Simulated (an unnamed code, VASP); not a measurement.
## WF3 in VASP and in the unnamed code

```
CELL_PARAMETERS angstrom
0.00000 2.70469 2.70469
2.70469 0.00000 2.70469
2.70469 2.70469 0.00000
ATOMIC_POSITIONS crystal
W 0.50000 0.50000 0.50000
F 0.25000 0.25000 0.25000
F 0.75000 0.75000 0.75000
F 0.00000 0.00000 0.00000
```

Alike in both runs: functional PBE; k mesh 6 × 6 × 6; occupations gaussian, width 0.2 eV; no spin polarisation.

The unnamed code relaxed the structure, and its values are those at the end. VASP's run is a single point on that final structure, the one shown.

|  | VASP | unnamed code |
| --- | --- | --- |
| version | VASP 6.6.1 | unnamed code |
| potentials or method | VASP PAW PBE potentials, release 64 (W_sv, F) | scalar-relativistic, plane waves, PAW |
| plane-wave cutoff (eV) | 600 | 420 |
| valence electrons in the cell | 35 | 35 |

|  | VASP | unnamed code | unnamed code less VASP |
| --- | --- | --- | --- |
| gap on the k mesh at the Fermi level (eV) | none | none | - |
| pressure (GPa) | 0.1 | 0.0 | -0.12 |

A gap of «none» marks a metal or a gap that the smearing closes.

Neither program's run includes spin-orbit coupling.

How long it took:

- unnamed code: 5.2 s of wall time on 1 thread of an Intel Xeon 6975P-C (Granite Rapids), started by `dft run input.yaml --threads 1 --pin off --max-ram 2560MiB --backend cpu --events-out ev --progress --plain --runs-dir out`.

Each run was timed once on a shared host, so it is rough. The unnamed code's time covers its whole relaxation, of 8 steps. The unnamed code was a development build.
